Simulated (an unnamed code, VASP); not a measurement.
# C in VASP and in the unnamed code

```
CELL_PARAMETERS angstrom
1.23326 0.71202 8.68486
-1.23326 0.71202 8.68486
0.00000 -1.42404 8.68486
ATOMIC_POSITIONS crystal
C 0.91752 0.91752 0.91752
C 0.25085 0.25085 0.25085
C 0.74915 0.74915 0.74915
C 0.08248 0.08248 0.08248
```

Alike in both runs: functional PBE; k mesh 18 × 18 × 18; occupations gaussian, width 0.01 eV; no spin polarisation.

The unnamed code relaxed the structure, and its values are those at the end. VASP's run is a single point on that final structure, the one shown.

|  | VASP | unnamed code |
| --- | --- | --- |
| version | VASP 6.6.1 | unnamed code |
| potentials or method | VASP PAW PBE potentials, release 64 (C) | scalar-relativistic, plane waves, PAW |
| plane-wave cutoff (eV) | 520 | 420 |
| valence electrons in the cell | 16 | 16 |

|  | VASP | unnamed code | unnamed code less VASP |
| --- | --- | --- | --- |
| gap on the k mesh at the Fermi level (eV) | 0.06 | 0.06 | 0.000 |
| least direct gap on the mesh (eV) | 0.06 | 0.06 | 0.000 |
| pressure (GPa) | 0.4 | 0.0 | -0.34 |

Time and hardware:

- unnamed code: 177 s of wall time on 2 threads of an AMD EPYC 7R13 (Zen 3), started by `dft run input.yaml --threads 2 --pin off --max-ram 5120MiB --backend cpu --events-out ev --progress --plain --runs-dir out`.

Each time is that of a single run on a shared host, so it is rough. The unnamed code's time covers its whole relaxation, of 22 steps. The unnamed code was a development build. These times show the scale of the cost.
